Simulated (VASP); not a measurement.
# SnO (P4/nmm) in VASP: single point with PBE

Aim: the single point of SnO with PBE.

Everything below comes from runs of VASP 6.6.1. Logs are shortened: lines on timing, memory, paths and dates and some standing lists are left out, and cuts for length are marked.

## 1. The cell of the first run

Symmetry: P4/nmm, No. 129, tetragonal system. Conventional cell: a = 3.799 Å, b = 3.799 Å, c = 4.841 Å, α = 90.00°, β = 90.00°, γ = 90.00°. Within 2.9 Å of Sn (site symmetry 4mm) lie 4 O at 2.22 Å. Within 2.9 Å of O (site symmetry -4m2) lie 4 Sn at 2.22 Å and 4 O at 2.69 Å.

## 2. Single point, PBE

INCAR

```
  PREC = Accurate
  ENCUT = 600
  EDIFF = 1E-6
  ISMEAR = 0
  SIGMA = 0.01
  LREAL = False
  LASPH = True
  NELM = 120
  ALGO = Normal
  ISIF = 2
  LWAVE = False
  LCHARG = False
  GGA = PE
  NBANDS = 28
  GGA_COMPAT = False
```

KPOINTS

```
Automatic mesh
0
Gamma
  4 4 3
```

POSCAR

```
SnO
1.0
    3.7986000000      0.0000000000      0.0000000000
    0.0000000000      3.7986000000      0.0000000000
    0.0000000000      0.0000000000      4.8408000000
Sn O
2 2
Direct
    0.5000000000      0.0000000000      0.2369000000
    0.0000000000      0.5000000000      0.7631000000
    0.0000000000      0.0000000000      0.0000000000
    0.5000000000      0.5000000000      0.0000000000
```

Potentials or basis: VASP PAW PBE potentials, release 64 (Sn_d, O).

The run is started by

```
$ cat potpaw_PBE.64/Sn_d/POTCAR potpaw_PBE.64/O/POTCAR > POTCAR
$ mpirun -np 1 vasp_std > vasp.out
```

OUTCAR:

```text
PREC = Accurate
   ENCUT = 600
   EDIFF = 1E-6
   ISMEAR = 0
   LREAL = False
   LASPH = True
   NELM = 120
   ISIF = 2
   GGA = PE

 ion  position               nearest neighbor table
   1  0.500  0.000  0.237-   3 2.22   4 2.22   4 2.22   3 2.22   2 3.53   2 3.53   2 3.53   2 3.53
                             2 3.70   2 3.70   2 3.70   2 3.70
   2  0.000  0.500  0.763-   3 2.22   4 2.22   3 2.22   4 2.22   1 3.53   1 3.53   1 3.53   1 3.53
                             1 3.70   1 3.70   1 3.70   1 3.70
   3  0.000  0.000  0.000-   1 2.22   2 2.22   2 2.22   1 2.22
   4  0.500  0.500  0.000-   1 2.22   2 2.22   1 2.22   2 2.22

  LATTYP: Found a simple tetragonal cell.
 ALAT       =     3.7986000000
 C/A-ratio  =     1.2743642395

  Lattice vectors:

 A1 = (   3.7986000000,   0.0000000000,   0.0000000000)
 A2 = (   0.0000000000,   3.7986000000,   0.0000000000)
 A3 = (   0.0000000000,   0.0000000000,   4.8408000000)

Analysis of symmetry for initial positions (statically):
=====================================================================
 Subroutine PRICEL returns:
 Original cell was already a primitive cell.

 Routine SETGRP: Setting up the symmetry group for a
 simple tetragonal supercell.

 Subroutine GETGRP returns: Found 16 space group operations
 (whereof  8 operations were pure point group operations)
 out of a pool of 16 trial point group operations.

The static configuration has the point symmetry D_2d.
 The point group associated with its full space group is D_4h.

Analysis of symmetry for dynamics (positions and initial velocities):
=====================================================================
 Subroutine PRICEL returns:
 Original cell was already a primitive cell.

 Routine SETGRP: Setting up the symmetry group for a
 simple tetragonal supercell.

 Subroutine GETGRP returns: Found 16 space group operations
 (whereof  8 operations were pure point group operations)
 out of a pool of 16 trial point group operations.

The dynamic configuration has the point symmetry D_2d.
 The point group associated with its full space group is D_4h.

 Subroutine INISYM returns: Found 16 space group operations
 (whereof  8 operations are pure point group operations),
 and found     1 'primitive' translations

----------------------------------------------------------------------------------------

                                     Primitive cell

  volume of cell :      69.8497

  direct lattice vectors                    reciprocal lattice vectors
     3.798600000  0.000000000  0.000000000     0.263254883  0.000000000  0.000000000
     0.000000000  3.798600000  0.000000000     0.000000000  0.263254883  0.000000000
     0.000000000  0.000000000  4.840800000     0.000000000  0.000000000  0.206577425

  length of vectors
     3.798600000  3.798600000  4.840800000     0.263254883  0.263254883  0.206577425

  position of ions in fractional coordinates (direct lattice)
     0.500000000  0.000000000  0.236900000
     0.000000000  0.500000000  0.763100000
     0.000000000  0.000000000  0.000000000
     0.500000000  0.500000000  0.000000000

  ion indices of the primitive-cell ions
   primitive index   ion index
                 1           1
                 2           2
                 3           3
                 4           4

----------------------------------------------------------------------------------------

 KPOINTS: Automatic mesh

Automatic generation of k-mesh.
 Grid dimensions read from file:
 generate k-points for:    4    4    3

 Generating k-lattice:

  Cartesian coordinates                     Fractional coordinates (reciprocal lattice)
     0.065813721  0.000000000  0.000000000     0.250000000  0.000000000  0.000000000
     0.000000000  0.065813721  0.000000000     0.000000000  0.250000000  0.000000000
     0.000000000  0.000000000  0.068859142     0.000000000  0.000000000  0.333333333

  Length of vectors
     0.065813721  0.065813721  0.068859142

  Shift w.r.t. Gamma in fractional coordinates (k-lattice)
     0.000000000  0.000000000  0.000000000

 Subroutine IBZKPT returns following result:
 ===========================================

 Found     12 irreducible k-points:

 Following reciprocal coordinates:
            Coordinates               Weight
  0.000000  0.000000  0.000000      1.000000
  0.250000  0.000000  0.000000      4.000000
  0.500000  0.000000  0.000000      2.000000
  0.250000  0.250000  0.000000      4.000000
  0.500000  0.250000  0.000000      4.000000
  0.500000  0.500000  0.000000      1.000000
  0.000000  0.000000  0.333333      2.000000
  0.250000  0.000000  0.333333      8.000000
  0.500000  0.000000  0.333333      4.000000
  0.250000  0.250000  0.333333      8.000000
  0.500000  0.250000  0.333333      8.000000
  0.500000  0.500000  0.333333      2.000000
   k-points           NKPTS =     12   k-points in BZ     NKDIM =     12   number of bands    NBANDS=     28
   number of dos      NEDOS =    301   number of ions     NIONS =      4
   total plane-waves  NPLWV =  36000
   dimension x,y,z NGX =    30 NGY =   30 NGZ =   40
   dimension x,y,z NGXF=    60 NGYF=   60 NGZF=   80
   ions per type =               2   2
   NGX,Y,Z   is equivalent  to a cutoff of  13.13, 13.13, 13.74 a.u.
   NGXF,Y,Z  is equivalent  to a cutoff of  26.26, 26.26, 27.47 a.u.
 SYSTEM =  unknown system
   PREC   = accura    normal or accurate (medium, high low for compatibility)
   ISTART =      0    job   : 0-new  1-cont  2-samecut
   ICHARG =      2    charge: 1-file 2-atom 10-const
   ISPIN  =      1    spin polarized calculation?
   LNONCOLLINEAR =      F non collinear calculations
   LSORBIT =      F    spin-orbit coupling
   LASPH  =      T    aspherical Exc in radial PAW
   ENCUT  =  600.0 eV  44.10 Ry    6.64 a.u.   7.59  7.59  9.67*2*pi/ulx,y,z
   NELM   =    120;   NELMIN=  2; NELMDL= -5     # of ELM steps
   EDIFF  = 0.1E-05   stopping-criterion for ELM
   LREAL  =      F    real-space projection
   EDIFFG = 0.1E-04   stopping-criterion for IOM
   NSW    =      0    number of steps for IOM
   IBRION =     -1    ionic relax: 0-MD 1-quasi-New 2-CG
   NFREE  =      0    steps in history (QN), initial steepest desc. (CG)
   ISIF   =      2    stress and relaxation
   ISYM   =      2    0-nonsym 1-usesym 2-fastsym
   POTIM  = 0.5000    time-step for ionic-motion
   TEBEG  =    0.0;   TEEND  =   0.0 temperature during run
   PSTRESS=    0.0 pullay stress
   NELECT =      40.0000    total number of electrons
   NUPDOWN=      -1.0000    fix difference up-down
   EMIN   =  10.00;   EMAX   =-10.00  energy-range for DOS
   EFERMI =   0.00;   METHOD = LEGACY
   ISMEAR =     0;   SIGMA  =   0.01  broadening in eV -4-tet -1-fermi 0-gaus
   EFERMI_NEDOS =   21; number of points for ismear=-14 and -15
   IALGO  =     38    algorithm
   IMIX   =      4    mixing-type and parameters
     AMIX     =   0.40;   BMIX     =  1.00
     AMIX_MAG =   1.60;   BMIX_MAG =  1.00
  volume/ion in A,a.u.               =      17.46       117.84
  Fermi-wavevector in a.u.,A,eV,Ry     =   1.359482  2.569048 25.146163  1.848191
  Thomas-Fermi vector in A             =   2.486226
   LORBIT       =      0    0 simple, 1 ext, 2 COOP (PROOUT), +10 PAW based schemes
   GGA     = PE    functional components
   LHFCALC =     F    Hartree Fock is set to
   AEXX    =    0.0000 exact exchange contribution
   IVDW    =     0    specifies the selected vdW correction
   LEPSILON=     F    determine dielectric tensor
   LRPA    =     F    only Hartree local field effects (RPA)
 non-spin polarized calculation
 Gauss-broadening in eV      SIGMA  =   0.01
  energy-cutoff  :      600.00
  volume of cell :       69.85
 maximum number of plane-waves:      2347
   NGX = 15   NGY = 15   NGZ = 19

 number of electron      40.0000023 magnetization

 Free energy of the ion-electron system (eV)
  ---------------------------------------------------
  ext. energy  EPLUGINS =         0.00000000
  ---------------------------------------------------
  free energy    TOTEN  =       -22.65544576 eV

  energy without entropy =      -22.65544576  energy(sigma->0) =      -22.65544576

 E-fermi :   7.2888     XC(G=0): -10.2653

 val. band max:        7.2530292781   @ k =   0.0000   0.0000   0.0000
 cond. band min:       7.3254770751   @ k =   0.5000   0.5000   0.0000
 fundamental gap:      0.0724477971
 Fermi energy:         7.2887923296

 k-point     1 :       0.0000    0.0000    0.0000
  band No.  band energies     occupation
      1     -14.8251      2.00000
      2     -14.3663      2.00000
      3     -14.3663      2.00000
      4     -14.3650      2.00000
      5     -14.3202      2.00000
      6     -14.3114      2.00000
[... 20 lines left out ...]
     27      14.0053      0.00000
     28      14.4120      0.00000

 k-point     2 :       0.2500    0.0000    0.0000
  band No.  band energies     occupation
      1     -14.7924      2.00000
      2     -14.4721      2.00000
      3     -14.3537      2.00000
      4     -14.3526      2.00000
      5     -14.3310      2.00000
      6     -14.3252      2.00000
[... 20 lines left out ...]
     27      14.5040      0.00000
     28      17.6410      0.00000

 k-point     3 :       0.5000    0.0000    0.0000
  band No.  band energies     occupation
      1     -14.6905      2.00000
      2     -14.6905      2.00000
      3     -14.3329      2.00000
      4     -14.3329      2.00000
      5     -14.3276      2.00000
      6     -14.3276      2.00000
[... 20 lines left out ...]
     27      15.7479      0.00000
     28      15.7479      0.00000

 k-point     4 :       0.2500    0.2500    0.0000
  band No.  band energies     occupation
      1     -14.7797      2.00000
      2     -14.5816      2.00000
      3     -14.3603      2.00000
      4     -14.3330      2.00000
      5     -14.3261      2.00000
      6     -14.3249      2.00000
[... 20 lines left out ...]
     27      15.0990      0.00000
     28      16.1277      0.00000

 k-point     5 :       0.5000    0.2500    0.0000
  band No.  band energies     occupation
      1     -14.7271      2.00000
      2     -14.7271      2.00000
      3     -14.3322      2.00000
      4     -14.3322      2.00000
      5     -14.3269      2.00000
      6     -14.3269      2.00000
[... 20 lines left out ...]
     27      15.0635      0.00000
     28      15.0635      0.00000

 k-point     6 :       0.5000    0.5000    0.0000
  band No.  band energies     occupation
      1     -14.7672      2.00000
      2     -14.7672      2.00000
      3     -14.3426      2.00000
      4     -14.3426      2.00000
      5     -14.2996      2.00000
      6     -14.2996      2.00000
[... 20 lines left out ...]
     27      15.4256      0.00000
     28      15.4256      0.00000

 k-point     7 :       0.0000    0.0000    0.3333
  band No.  band energies     occupation
      1     -14.8128      2.00000
      2     -14.3776      2.00000
      3     -14.3446      2.00000
      4     -14.3446      2.00000
      5     -14.3093      2.00000
      6     -14.2993      2.00000
[... 20 lines left out ...]
     27      14.9523      0.00000
     28      15.1064      0.00000

 k-point     8 :       0.2500    0.0000    0.3333
  band No.  band energies     occupation
      1     -14.7880      2.00000
      2     -14.4957      2.00000
      3     -14.3570      2.00000
      4     -14.3372      2.00000
      5     -14.3347      2.00000
      6     -14.3280      2.00000
[... 20 lines left out ...]
     27      15.3725      0.00000
     28      17.3978      0.00000

 k-point     9 :       0.5000    0.0000    0.3333
  band No.  band energies     occupation
      1     -14.7025      2.00000
      2     -14.7025      2.00000
      3     -14.3575      2.00000
      4     -14.3575      2.00000
      5     -14.3224      2.00000
      6     -14.3224      2.00000
[... 20 lines left out ...]
     27      16.4324      0.00000
     28      16.4324      0.00000

 k-point    10 :       0.2500    0.2500    0.3333
  band No.  band energies     occupation
      1     -14.7737      2.00000
      2     -14.5866      2.00000
      3     -14.3468      2.00000
      4     -14.3458      2.00000
      5     -14.3310      2.00000
      6     -14.3144      2.00000
[... 20 lines left out ...]
     27      16.0266      0.00000
     28      17.0576      0.00000

 k-point    11 :       0.5000    0.2500    0.3333
  band No.  band energies     occupation
      1     -14.7214      2.00000
      2     -14.7214      2.00000
      3     -14.3429      2.00000
      4     -14.3429      2.00000
      5     -14.3144      2.00000
      6     -14.3144      2.00000
[... 20 lines left out ...]
     27      16.2920      0.00000
     28      16.2920      0.00000

 k-point    12 :       0.5000    0.5000    0.3333
  band No.  band energies     occupation
      1     -14.7474      2.00000
      2     -14.7474      2.00000
      3     -14.3337      2.00000
      4     -14.3337      2.00000
      5     -14.2996      2.00000
      6     -14.2996      2.00000
[... 20 lines left out ...]
     27      16.5398      0.00000
     28      16.5398      0.00000

------------------------ aborting loop because EDIFF is reached ----------------------------------------

  FORCE on cell =-STRESS in cart. coord.  units (eV):
  Direction    XX          YY          ZZ          XY          YZ          ZX
  --------------------------------------------------------------------------------------
  -------------------------------------------------------------------------------------
  Total        2.3918002      2.3918002      1.8472675      0.0000000     -0.0000000      0.0000000
  in kB       54.8619470     54.8619470     42.3717213      0.0000000     -0.0000000      0.0000000
  external PRESSURE =      50.6985384 kB  Pullay stress =       0.0000000 kB

 VOLUME and BASIS-vectors are now :
 -----------------------------------------------------------------------------
  energy-cutoff  :      600.00
  volume of cell :       69.85
      direct lattice vectors                 reciprocal lattice vectors
     3.798600000  0.000000000  0.000000000     0.263254883  0.000000000  0.000000000
     0.000000000  3.798600000  0.000000000     0.000000000  0.263254883  0.000000000
     0.000000000  0.000000000  4.840800000     0.000000000  0.000000000  0.206577425

 POSITION                                       TOTAL-FORCE (eV/Angst)
 -----------------------------------------------------------------------------------
      1.89930      0.00000      1.14679         0.000000      0.000000      0.587043
      0.00000      1.89930      3.69401        -0.000000      0.000000     -0.587043
      0.00000      0.00000      0.00000         0.000000     -0.000000      0.000000
      1.89930      1.89930      0.00000        -0.000000      0.000000      0.000000
 -----------------------------------------------------------------------------------
    total drift:                                0.000000      0.000000      0.000000

  FREE ENERGIE OF THE ION-ELECTRON SYSTEM (eV)
  ---------------------------------------------------
  free  energy   TOTEN  =       -22.6554457614 eV

  energy  without entropy=      -22.6554457607  energy(sigma->0) =      -22.65544576
```

Run time: 26 s. Hardware: 1 thread of Intel Xeon 8481C, shared host; peak memory 0.19 GiB.

What came out:

* Free energy: -22.6554 eV
* Pressure: 5.1 GPa
* Largest force: 0.587 eV/Å
* Band gap on the k mesh: 0.07 eV (least direct gap 1.98 eV)

Forces on the atoms (eV/Å):
```
Sn   0.000  0.000  0.587
Sn   0.000  0.000 -0.587
O    0.000  0.000  0.000
O    0.000  0.000  0.000
```

Stress tensor (GPa, compression positive):
```
5.49 0.00 0.00
0.00 5.49 0.00
0.00 0.00 4.24
```

Caveat: the k points lie up to 0.43 Å⁻¹ apart; semilocal functionals underestimate gaps, and a narrow one can read as zero; spin-orbit coupling is left out, which moves the levels of the heavy elements.
